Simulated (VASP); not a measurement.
Set up this calculation in VASP 6.6.1, as the native input.

| Quantity | Value |
| --- | --- |
| Task | single point |
| Functional | PBE |
| Potentials or basis | VASP PAW PBE potentials, release 64 (Ir, S) |
| Cutoff | 500 eV |
| k mesh | 6 × 6 × 4 |
| Occupations | gaussian, width 0.1 eV |
| Spin | no spin polarisation |
| Dipole correction | no |
| Further INCAR settings | ALGO = Normal; EDIFF = 1e-06; NBANDS = 14 |

The structure of IrS lies in POSCAR:

```
IrS
1.0
    2.9113650334      0.0000000000      0.0000000000
    0.0000000000      2.9113650334      0.0000000000
    0.0000000000      0.0000000000      3.3473855018
Ir S
1 1
Direct
    0.5000000000      0.5000000000      0.5000000000
    0.0000000000      0.0000000000      0.0000000000
```

These files were run (other wordings do the same):

INCAR

```
ALGO = Normal ; EDIFF = 1E-6
ENCUT = 500 ; GGA = PE
GGA_COMPAT = F ; ISIF = 2
ISMEAR = 0 ; LASPH = T
LCHARG = F ; LREAL = F
LWAVE = F ; NBANDS = 14
NELM = 120 ; PREC = Accurate
SIGMA = 0.1
```

KPOINTS

```
k-points
0
Gamma
  6 6 4
```

Potentials or basis: VASP PAW PBE potentials, release 64 (Ir, S).

The run is started by

```sh
$ cat potpaw_PBE.64/Ir/POTCAR potpaw_PBE.64/S/POTCAR > POTCAR
$ mpirun -np 1 vasp_std > vasp.out
```

It gave:

```yaml
Pressure: 0.2 GPa
Band_gap_on_the_k_mesh: zero (an odd number of electrons rules out a gap without spin polarisation)
```

Caveat: the k points lie up to 0.47 Å⁻¹ apart, too coarse for converged energies and pressures of a metal; spin-orbit coupling is left out, which moves the levels of the heavy elements; an odd number of electrons without spin polarisation forces a metal; a magnetic or distorted state may lie lower.

Wall time 6.2 s on 1 thread of Intel Xeon 8481C (shared host), peak memory 0.14 GiB.
